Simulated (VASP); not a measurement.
# CoSi16 (a cell with a defect) in VASP: single point with r2SCAN+D3(BJ)

Aim: the single point of CoSi16 (a cell with a defect) with r2SCAN+D3(BJ).

Everything below comes from runs of VASP 6.6.1. Logs are shortened: lines on timing, memory, paths and dates and some standing lists are left out, and cuts for length are marked.

### 1 The cell of the first run

The cell holds a defect, 17 atoms: a = 7.679 Å, b = 7.679 Å, c = 7.679 Å, α = 60.00°, β = 60.00°, γ = 60.00°.

### 2 Single point, r2SCAN+D3(BJ), collinear spin, ferromagnetic start

File POSCAR:

```
CoSi16
1.0
    0.0000000000      5.4300000000      5.4300000000
    5.4300000000      0.0000000000      5.4300000000
    5.4300000000      5.4300000000      0.0000000000
Si Co
16 1
Direct
    0.0088098575      0.0061061765     -0.0187670762
    0.1253098208      0.1253419007      0.1173802047
   -0.0081870074     -0.0069946268      0.4923225301
    0.1202717148      0.1234227114      0.6077293095
    0.0077257392      0.4982061721     -0.0010895297
    0.1343580304      0.6270687590      0.1149189157
   -0.0016384351      0.4936232168      0.5077943183
    0.1268376101      0.6185284747      0.6256659326
    0.4979998000      0.0071347097     -0.0005927565
    0.6265845929      0.1320209684      0.1172705262
    0.4905012637     -0.0013556011      0.5101281292
    0.6172067518      0.1275170015      0.6261308884
    0.5045494202      0.5022983053      0.0172769383
    0.6330996790      0.6326129866      0.1327345610
    0.4995077388      0.5003926208      0.5077061710
    0.6161161611      0.6195990293      0.6437694981
    0.8126061623      0.8128449951      0.3126148393
```

File INCAR.step1:

```
ALGO = Normal
EDIFF = 1E-5
ENCUT = 580
GGA = PE
GGA_COMPAT = False
ISMEAR = 0
ISPIN = 2
LASPH = True
LCHARG = False
LMAXMIX = 4
LREAL = False
LWAVE = True
MAGMOM = 0 0 0 0 0 0 0 0 0 0 0 0 0 0 0 0 1
NBANDS = 54
NELM = 200
PREC = Accurate
SIGMA = 0.05
```

File INCAR.step2:

```
ALGO = Normal
EDIFF = 1E-6
ENCUT = 580
GGA_COMPAT = False
ISIF = 2
ISMEAR = 0
ISPIN = 2
ISTART = 1
IVDW = 12
LASPH = True
LCHARG = True
LELF = True
LMAXMIX = 4
LMIXTAU = True
LORBIT = 11
LREAL = False
LVHAR = True
LWAVE = False
MAGMOM = 0 0 0 0 0 0 0 0 0 0 0 0 0 0 0 0 1
METAGGA = R2SCAN
NBANDS = 54
NELM = 200
PREC = Accurate
SIGMA = 0.05
VDW_A1 = 0.49484001
VDW_A2 = 5.73083694
VDW_S6 = 1.0
VDW_S8 = 0.78981345
```

File KPOINTS:

```
k-points
0
Gamma
  2 2 2
```

Potentials or basis: VASP PAW PBE potentials, release 64 (Si, Co).

The run is started by

```console
$ cat potpaw_PBE.64/Si/POTCAR potpaw_PBE.64/Co/POTCAR > POTCAR
$ cp INCAR.step1 INCAR
$ mpirun -np 1 vasp_std > vasp.out
$ cp INCAR.step2 INCAR
$ mpirun -np 1 vasp_std > vasp.out
```

OUTCAR:

```text
EDIFF = 1E-6
   ENCUT = 580
   ISIF = 2
   ISMEAR = 0
   ISPIN = 2
   ISTART = 1
   IVDW = 12
   LASPH = True
   LORBIT = 11
   LREAL = False
   METAGGA = R2SCAN
   NELM = 200
   PREC = Accurate
 IVDW          = 12

 ion  position               nearest neighbor table
   1  0.009  0.006  0.981-   2 2.33   4 2.35  17 2.36   6 2.38  10 2.40
   2  0.125  0.125  0.117-   1 2.33   9 2.34   5 2.34   3 2.35
   3  0.992  0.993  0.492-   4 2.35   8 2.35  12 2.35   2 2.35
   4  0.120  0.123  0.608-   7 2.33  11 2.33   1 2.35   3 2.35
   5  0.008  0.498  0.999-   6 2.33   2 2.34   8 2.34  14 2.35
   6  0.134  0.627  0.115-  17 2.31  13 2.33   5 2.33   1 2.38   7 2.46
   7  0.998  0.494  0.508-  17 2.29   8 2.33   4 2.33  16 2.40   6 2.46
   8  0.127  0.619  0.626-   7 2.33  15 2.34   5 2.34   3 2.35
   9  0.498  0.007  0.999-  10 2.33   2 2.34  12 2.34  14 2.35
  10  0.627  0.132  0.117-  17 2.29   9 2.33  13 2.33   1 2.40  11 2.46
  11  0.491  0.999  0.510-  17 2.31   4 2.33  12 2.33  16 2.38  10 2.46
  12  0.617  0.128  0.626-  11 2.33  15 2.34   9 2.34   3 2.35
  13  0.505  0.502  0.017-  10 2.33   6 2.33  16 2.35  14 2.35
  14  0.633  0.633  0.133-  13 2.35   9 2.35   5 2.35  15 2.35
  15  0.500  0.500  0.508-  16 2.33   8 2.34  12 2.34  14 2.35
  16  0.616  0.620  0.644-  15 2.33  13 2.35  17 2.36  11 2.38   7 2.40
  17  0.813  0.813  0.313-   7 2.29  10 2.29   6 2.31  11 2.31   1 2.36  16 2.36

  LATTYP: Found a face centered cubic cell.
 ALAT       =    10.8600000000

  Lattice vectors:

 A1 = (   0.0000000000,   5.4300000000,   5.4300000000)
 A2 = (   5.4300000000,   0.0000000000,   5.4300000000)
 A3 = (   5.4300000000,   5.4300000000,   0.0000000000)

Analysis of symmetry for initial positions (statically):
=====================================================================
 Subroutine PRICEL returns:
 Original cell was already a primitive cell.

 Routine SETGRP: Setting up the symmetry group for a
 face centered cubic supercell.

 Subroutine GETGRP returns: Found  1 space group operations
 (whereof  1 operations were pure point group operations)
 out of a pool of 48 trial point group operations.

The static configuration has the point symmetry C_1 .

Analysis of symmetry for dynamics (positions and initial velocities):
=====================================================================
 Subroutine PRICEL returns:
 Original cell was already a primitive cell.

 Routine SETGRP: Setting up the symmetry group for a
 face centered cubic supercell.

 Subroutine GETGRP returns: Found  1 space group operations
 (whereof  1 operations were pure point group operations)
 out of a pool of 48 trial point group operations.

The dynamic configuration has the point symmetry C_1 .

Analysis of structural, dynamic, and magnetic symmetry:
[... 169 lines left out ...]

  energy without entropy =     -150.73863029  energy(sigma->0) =     -150.73963194

 E-fermi :   6.6982     XC(G=0): -10.1505

 val. band max:        6.6573760400   @ k =   0.5000   0.0000   0.0000
 cond. band min:       6.7481250091   @ k =   0.0000   0.5000   0.0000
 fundamental gap:      0.0907489690
 Fermi energy:         6.6982026536

 spin component 1

 k-point     1 :       0.0000    0.0000    0.0000
  band No.  band energies     occupation
      1      -6.5118      1.00000
      2      -4.0678      1.00000
      3      -4.0316      1.00000
      4      -3.9860      1.00000
      5      -3.9653      1.00000
      6      -2.2633      1.00000
[... 397 lines left out ...]
     47      10.7009      0.00000
     48      10.7113      0.00000
 Fermi energy:         6.6982026536

 spin component 2

 k-point     1 :       0.0000    0.0000    0.0000
  band No.  band energies     occupation
      1      -6.5074      1.00000
      2      -4.0539      1.00000
      3      -4.0319      1.00000
      4      -3.9742      1.00000
      5      -3.9599      1.00000
      6      -2.2539      1.00000
[... 397 lines left out ...]
     47      10.7334      0.00000
     48      10.7336      0.00000
 [bands above 48 left out]

------------------------ aborting loop because EDIFF is reached ----------------------------------------

 Edisp (eV)   -2.60559

 E8    (eV) :    -0.8313

  FORCE on cell =-STRESS in cart. coord.  units (eV):
  Direction    XX          YY          ZZ          XY          YZ          ZX
  --------------------------------------------------------------------------------------
  -------------------------------------------------------------------------------------
  Total       2.58590     2.97978     1.37804     0.28870     0.90892     1.18950
  in kB      12.93877    14.90956     6.89514     1.44453     4.54788     5.95178
  external pressure =       11.58 kB  Pullay stress =        0.00 kB

 VOLUME and BASIS-vectors are now :
 -----------------------------------------------------------------------------
  energy-cutoff  :      580.00
  volume of cell :      320.21
      direct lattice vectors                 reciprocal lattice vectors
     0.000000000  5.430000000  5.430000000    -0.092081031  0.092081031  0.092081031
     5.430000000  0.000000000  5.430000000     0.092081031 -0.092081031  0.092081031
     5.430000000  5.430000000  0.000000000     0.092081031  0.092081031 -0.092081031

 POSITION                                       TOTAL-FORCE (eV/Angst)
 -----------------------------------------------------------------------------------
      5.36125      5.37593      0.08099         0.013301     -0.003241      0.008121
      1.31798      1.31781      1.36104         0.005842      0.003763      0.000163
      8.06533      8.05886     10.77756        -0.005140     -0.007393      0.005263
      3.97016      3.95305      1.32326         0.004465      0.007424     -0.013478
      8.12934      5.46603      2.74721        -0.004517     -0.010175     -0.010132
      4.02899      1.35357      4.13455        -0.005537      0.009236     -0.012069
[... 9 lines left out ...]
      6.86009      6.84118      6.70993        -0.010614      0.002912     -0.008877
      6.11125      6.10995      8.82620         0.002148     -0.005803     -0.000940
 -----------------------------------------------------------------------------------
    total drift:                               -0.000154     -0.000176     -0.000111

  FREE ENERGIE OF THE ION-ELECTRON SYSTEM (eV)
  ---------------------------------------------------
  free  energy   TOTEN  =      -153.3462246576 eV

  energy  without entropy=     -153.3442213504  energy(sigma->0) =     -153.34522300

 total charge

# of ion       s       p       d       tot
------------------------------------------
    1        0.725   0.985   0.000   1.710
    2        0.738   0.978   0.000   1.716
    3        0.736   0.976   0.000   1.712
    4        0.745   0.959   0.000   1.704
    5        0.738   0.980   0.000   1.718
    6        0.731   0.982   0.000   1.713
[... 9 lines left out ...]
   16        0.725   0.985   0.000   1.710
   17        0.463   0.514   7.543   8.520
--------------------------------------------------
tot         12.233  16.147   7.543  35.923

 magnetization (x)

# of ion       s       p       d       tot
------------------------------------------
    1       -0.001  -0.003   0.000  -0.004
    2        0.001   0.004   0.000   0.004
    3        0.001   0.000   0.000   0.002
    4       -0.000   0.005   0.000   0.004
    5        0.001   0.004   0.000   0.005
    6       -0.001   0.005   0.000   0.004
[... 9 lines left out ...]
   16       -0.001  -0.003   0.000  -0.004
   17        0.027   0.006   1.104   1.138
--------------------------------------------------
tot          0.027   0.073   1.104   1.205
```

Run time: 35 min. Hardware: 1 thread of Intel Xeon Platinum 8488C (Sapphire Rapids), shared host; peak memory 0.89 GiB.

Results:

```yaml
Free_energy: -153.3462 eV
Pressure: 1.2 GPa
Largest_force: 0.018 eV/Å
Net_moment: 1.25 μB per cell
Site_moments: Si -0.00, +0.00, +0.01 (each value once); Co +1.14 μB
Valence_electrons_inside_the_program's_atomic_spheres: Si 1.71, 1.72, 1.70 (each value once); Co 8.52
Dispersion_energy_per_atom: -0.153 eV
```

Forces on the atoms (eV/Å):
```
Si   0.013 -0.003  0.008
Si   0.006  0.004  0.000
Si  -0.005 -0.007  0.005
Si   0.004  0.007 -0.013
Si  -0.005 -0.010 -0.010
Si  -0.006  0.009 -0.012
Si  -0.011  0.006 -0.004
Si   0.012  0.006  0.007
Si  -0.012  0.000 -0.004
Si   0.011 -0.008  0.001
Si   0.005 -0.007  0.016
Si   0.005  0.007  0.004
Si  -0.007 -0.001  0.015
Si   0.008  0.003 -0.006
Si  -0.011 -0.003  0.003
Si  -0.011  0.003 -0.009
Co   0.002 -0.006 -0.001
```

Levels at points of the mesh, in eV from the Fermi level:
Spin up:
```
           k point  band 35  band 36  band 37  band 38  band 39  band 40
(0.00, 0.00, 0.00)    -0.66    -0.27    -0.25    -0.18     0.09     0.35
(0.50, 0.00, 0.00)    -1.38    -1.12    -0.60     0.61     1.03     1.13
(0.00, 0.50, 0.00)    -1.38    -1.11    -0.61     0.61     1.05     1.14
(0.00, 0.00, 0.50)    -1.44    -1.15    -0.68     0.58     1.01     1.09
(0.50, 0.50, 0.50)    -1.36    -0.57    -0.34     0.72     0.89     1.32
(0.50, 0.50, 0.00)    -1.72    -1.34    -0.99     0.57     0.80     1.88
(0.00, 0.50, 0.50)    -1.74    -1.39    -0.91     0.58     0.80     1.87
(0.50, 0.00, 0.50)    -1.74    -1.39    -0.92     0.59     0.80     1.87
```
Spin down:
```
           k point  band 33  band 34  band 35  band 36  band 37  band 38  band 39  band 40
(0.00, 0.00, 0.00)    -1.26    -0.78    -0.23    -0.19    -0.15     0.16     0.36     0.40
(0.50, 0.00, 0.00)    -1.37    -1.37    -0.88    -0.04     0.38     0.67     1.02     1.19
(0.00, 0.50, 0.00)    -1.37    -1.36    -0.93     0.05     0.36     0.67     1.02     1.20
(0.00, 0.00, 0.50)    -1.42    -1.33    -0.79    -0.24     0.42     0.64     1.03     1.16
(0.50, 0.50, 0.50)    -1.36    -1.35    -0.35     0.06     0.25     0.87     0.89     1.32
(0.50, 0.50, 0.00)    -1.59    -1.33    -0.78    -0.45     0.27     0.59     1.14     1.94
(0.00, 0.50, 0.50)    -1.61    -1.32    -0.96    -0.25     0.27     0.59     1.15     1.92
(0.50, 0.00, 0.50)    -1.59    -1.34    -1.04    -0.16     0.26     0.58     1.14     1.92
```

Caveat: the k points lie up to 0.50 Å⁻¹ apart; the PAW data sets were made with another functional, which shifts forces and pressure a little.
